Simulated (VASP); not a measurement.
Set up this calculation in VASP 6.6.1, as the native input.

```yaml
Task: single point
Functional: PBE
Potentials_or_basis: VASP PAW PBE potentials, release 64 (Bi_d, As, Be)
Cutoff: 600 eV
k_mesh: 4 × 4 × 4
Occupations: gaussian, width 0.05 eV
Spin: no spin polarisation
Dipole_correction: no
Further_INCAR_settings: ALGO = Normal; EDIFF = 1e-06; NBANDS = 21
```

The structure of Be3BiAs lies in POSCAR:

```
Be3BiAs
1.0
    4.7486672939      0.0000000000      0.0000000000
    0.0000000000      4.7486672939      0.0000000000
    0.0000000000      0.0000000000      4.7486672939
Bi As Be
1 1 3
Direct
    0.0000000000      0.0000000000      0.0000000000
    0.5000000000      0.5000000000      0.5000000000
    0.5000000000      0.5000000000      0.0000000000
    0.5000000000      0.0000000000      0.5000000000
    0.0000000000      0.5000000000      0.5000000000
```

These files were run (other wordings do the same):

INCAR

```
SYSTEM = Be3BiAs
ALGO = Normal
EDIFF = 1E-6
ENCUT = 600
GGA = PE
GGA_COMPAT = .FALSE.
ISIF = 2
ISMEAR = 0
LASPH = .TRUE.
LCHARG = .TRUE.
LELF = .TRUE.
LREAL = .FALSE.
LVHAR = .TRUE.
LWAVE = .FALSE.
NBANDS = 21
NELM = 120
PREC = Accurate
SIGMA = 0.05
```

KPOINTS

```
k-points
0
G
  4 4 4
  0 0 0
```

Potentials or basis: VASP PAW PBE potentials, release 64 (Bi_d, As, Be).

Command:

```bash
$ cat potpaw_PBE.64/Bi_d/POTCAR potpaw_PBE.64/As/POTCAR potpaw_PBE.64/Be/POTCAR > POTCAR
$ mpirun -np 1 vasp_std > vasp.out
```

Results of the run:

The pressure is -9.2 GPa and the band gap on the k mesh is zero (bands 13 and 14 overlap by 0.45 eV).

Caveat: the cell stands under tension; spin-orbit coupling is left out, which moves the levels of the heavy elements.

Wall time 32 s on 1 thread of Intel Xeon 8481C, on a shared host, peak memory 0.26 GiB.
